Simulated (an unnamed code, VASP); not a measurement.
## SiO2 in VASP and in the unnamed code

File INCAR:

```
SYSTEM = SiO2
PREC = Accurate
ENCUT = 600
EDIFF = 1E-6
ISMEAR = 0
SIGMA = 0.05
LREAL = .FALSE.
LASPH = .TRUE.
NELM = 120
ALGO = Normal
ISIF = 2
LWAVE = .FALSE.
LCHARG = .FALSE.
GGA = PS
NBANDS = 34
GGA_COMPAT = .FALSE.
```

The input KPOINTS:

```
regular mesh
0
G
  6 6 4
  0 0 0
```

File POSCAR:

```
SiO2
1.0
    4.3870766855     -2.4085433490      0.1728952687
    4.3541045186      2.3514346064      0.2864729037
    0.2916426994      0.1248952758      5.1213992733
Si O
3 6
Direct
    0.4383389382      0.0502756172      0.1989721144
    0.5316592086      0.4379039162      0.5556366903
    1.0034597380      0.5857362047      0.8235053267
    0.1974186573      0.6799057743      0.7067885565
    0.8844561974      0.4252733554      0.6281302196
    0.6280537212      0.1066076804      0.3292238640
    0.1665017691      0.2291770122      0.0839177550
    0.3910764615      0.7042201582      0.2966984255
    0.7580853088      0.7818502815      0.8771270480
```

Input for the unnamed code:

```yaml
crystal:
  lattice:
    - [4.3870766855, -2.408543349, 0.1728952687]
    - [4.3541045186, 2.3514346064, 0.2864729037]
    - [0.2916426994, 0.1248952758, 5.1213992733]
  atoms:
    - { symbol: Si, position: [0.4383389382, 0.0502756172, 0.1989721144] }
    - { symbol: Si, position: [0.5316592086, 0.4379039162, 0.5556366903] }
    - { symbol: Si, position: [1.003459738, 0.5857362047, 0.8235053267] }
    - { symbol: O, position: [0.1974186573, 0.6799057743, 0.7067885565] }
    - { symbol: O, position: [0.8844561974, 0.4252733554, 0.6281302196] }
    - { symbol: O, position: [0.6280537212, 0.1066076804, 0.329223864] }
    - { symbol: O, position: [0.1665017691, 0.2291770122, 0.083917755] }
    - { symbol: O, position: [0.3910764615, 0.7042201582, 0.2966984255] }
    - { symbol: O, position: [0.7580853088, 0.7818502815, 0.877127048] }
basis:
  ecutwfc: 420
kpoints:
  mp_grid: { grid: [6, 6, 4] }
hamiltonian:
  xc: pbesol
scf:
  occupations: { method: gaussian, width: 0.05 }
output:
  forces: true
  stress: true
  eigenvalues: true
```

Change from the starting cell: all atoms moved at random (sigma 0.22 Å a component), cell strained at random (sigma 0.05).

Alike in both runs: task single point; functional PBEsol; k mesh 6 × 6 × 4; occupations gaussian, width 0.05 eV; no spin polarisation.

|  | VASP | unnamed code |
| --- | --- | --- |
| version | VASP 6.6.1 | unnamed code |
| potentials or method | VASP PAW PBE potentials, release 64 (Si, O), cutoff 600 eV | scalar-relativistic, plane waves, PAW |
| valence electrons in the cell | 48 | 48 |

|  | VASP | unnamed code | unnamed code less VASP |
| --- | --- | --- | --- |
| gap on the k mesh at the Fermi level (eV) | 1.91 | 1.92 | +0.015 |
| least direct gap on the mesh (eV) | 2.11 | 2.11 | +0.003 |
| pressure (GPa) | 71.9 | 76.9 | +4.93 |
| traceless stress, the component that is largest in VASP (GPa) | 65.82 | 72.90 | +7.073 |
| rms of the force components (eV/Å) | 20.040 | 21.759 | +1.7190 |

VASP's potentials were made for PBE, not for PBEsol. Atom by atom the forces differ by 1.873 eV/Å (rms over components). Both programs put the cell under a high pressure, so it lies far from rest at this level.

Noted on VASP's run: the cell as given lies far from equilibrium.

Run times:

|  | VASP | unnamed code |
| --- | --- | --- |
| wall time | not given | 23 s |
| run on | 1 core | 2 threads |
| processor | Intel Xeon 6975P-C | Intel Xeon at 2.5 GHz (Skylake/Cascade Lake) |
| launch command | `mpirun -np 1 vasp_std > vasp.out` | `dft run input.yaml --threads 2 --pin off --max-ram 5120MiB --backend cpu --events-out ev --progress --plain --runs-dir out` |

Each run was timed once on a shared host, so it is rough. A time includes anything else that the run computed. The unnamed code was a development build. These times show the scale of the cost.
